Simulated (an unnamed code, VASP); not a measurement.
# CdTe in VASP and in the unnamed code

```
Cd Te
1.0
     4.58866    0.00000    0.00000
     0.00000    6.48934    0.00000
     0.00000    0.00000   19.58866
Cd Te
3 3
Cartesian
  2.2943 3.2447 7.5000
  0.0000 0.0000 9.7943
  2.2943 3.2447 12.0887
  0.0000 4.8670 7.5000
  2.2943 1.6223 9.7943
  0.0000 4.8670 12.0887
```

Alike in both runs: task single point; functional PBEsol; k mesh 6 × 4 × 1; occupations gaussian, width 0.05 eV; no spin polarisation.

```csv
,VASP,unnamed code
version,VASP 6.6.1,unnamed code
potentials or method,"VASP PAW PBE potentials, release 64 (Cd, Te)","scalar-relativistic, plane waves, PAW"
plane-wave cutoff (eV),520,420
valence electrons in the cell,54,108
```

```tsv
	VASP	unnamed code	unnamed code less VASP
gap on the k mesh at the Fermi level (eV)	0.78	0.79	+0.011
least direct gap on the mesh (eV)	0.78	0.79	+0.011
rms of the force components (eV/Å)	0.486	0.487	+0.0011
```

VASP's potentials were made for PBE, not for PBEsol. VASP's potentials hold 54 valence electrons a cell and the unnamed code's 108, so a difference there can come from the potentials and not from the codes. The unnamed code's warnings: xc potential rough in thin density.

Neither program's run includes spin-orbit coupling.

Cost of the runs:

- unnamed code: 67 s of wall time on 1 thread of an Intel Xeon Platinum 8488C (Sapphire Rapids), started by `dft run input.yaml --threads 1 --pin off --max-ram 2560MiB --backend cpu --events-out ev --progress --plain --runs-dir out`.

Each run was timed once on a shared host, so it is rough. A time includes anything else that the run computed. The unnamed code was a development build. These times show the scale of the cost.
